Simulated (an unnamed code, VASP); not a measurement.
# Two plane-wave programs on Ta2N

Contents of INCAR:

```
SYSTEM = Ta2N
PREC     = Accurate       ! precision mode
ENCUT    = 520            ! plane-wave cutoff, eV
EDIFF    = 1E-7           ! SCF threshold, eV
ISMEAR   = 0              ! smearing method
SIGMA    = 0.15           ! smearing width, eV
LREAL    = .False.        ! projectors in reciprocal space
LASPH    = .True.         ! aspherical terms in the spheres
NELM     = 80             ! most SCF steps
ALGO     = Normal         ! electronic algorithm
ISIF     = 2              ! what is computed and relaxed
LWAVE    = .False.        ! write WAVECAR
LCHARG   = .False.        ! write CHGCAR
GGA      = PS             ! functional
NBANDS   = 20             ! bands
```

KPOINTS

```
Automatic mesh
0
Gamma
  18 18 10
  0 0 0
```

POSCAR

```
Ta2N
1.0
    3.0474559614      0.0000000000      0.0000000000
   -1.5237279807      2.6391742795      0.0000000000
    0.0000000000      0.0000000000      4.9219461233
Ta N
2 1
Direct
    0.6666666667      0.3333333333      0.7463700642
    0.3333333333      0.6666666667      0.2536299358
    0.0000000000      0.0000000000      0.0000000000
```

Input for the unnamed code:

```yaml
crystal:
  lattice:
    - [3.0474559614, 0.0, 0.0]
    - [-1.5237279807, 2.6391742795, 0.0]
    - [0.0, 0.0, 4.9219461233]
  atoms:
    - { symbol: Ta, position: [0.6666666667, 0.3333333333, 0.7463700642] }
    - { symbol: Ta, position: [0.3333333333, 0.6666666667, 0.2536299358] }
    - { symbol: "N", position: [0.0, 0.0, 0.0] }
basis:
  ecutwfc: 520.0
kpoints:
  mp_grid: { grid: [18, 18, 10] }
hamiltonian:
  xc: pbesol
  pseudopotentials: { kind: paw, paw: { folder: soft_1 } }
scf:
  occupations: { method: gaussian, width: 0.15 }
output:
  forces: true
  stress: true
  eigenvalues: true
```

Alike in both runs: task single point; functional PBEsol; k mesh 18 × 18 × 10; occupations gaussian, width 0.15 eV; no spin polarisation.

|  | VASP | unnamed code |
| --- | --- | --- |
| version | VASP 6.6.1 | unnamed code |
| potentials or method | VASP PAW PBE potentials, release 64 (Ta_pv, N) | scalar-relativistic, plane waves, PAW |
| plane-wave cutoff (eV) | 520 | 520 |
| valence electrons in the cell | 27 | 31 |

```tsv
	VASP	unnamed code	unnamed code less VASP
gap on the k mesh at the Fermi level (eV)	none	none	-
pressure (GPa)	0.7	0.1	-0.60
traceless stress, the component that is largest in VASP (GPa)	-4.26	-4.19	+0.074
rms of the force components (eV/Å)	0.141	0.115	-0.0256
```

VASP's potentials were made for PBE, not for PBEsol, and the unnamed code warns of the same on its side. Atom by atom the forces differ by 0.026 eV/Å (rms over components). A gap of «none» marks a metal or a gap that the smearing closes. The functional is the same, so the differences come from potentials, cutoffs and numerics. VASP's potentials hold 27 valence electrons a cell and the unnamed code's 31, so a difference there can come from the potentials and not from the codes.

Neither program's run includes spin-orbit coupling.

How long it took:

- unnamed code: 6.8 s of wall time on 2 threads of an Intel Xeon 6975P-C (Granite Rapids), started by `dft run input.yaml --threads 2 --pin off --max-ram 4096MiB --backend cpu --events-out ev --progress --plain --runs-dir out`.

Each run was timed once on a shared host, so it is rough. A time includes anything else that the run computed. The unnamed code was a development build.
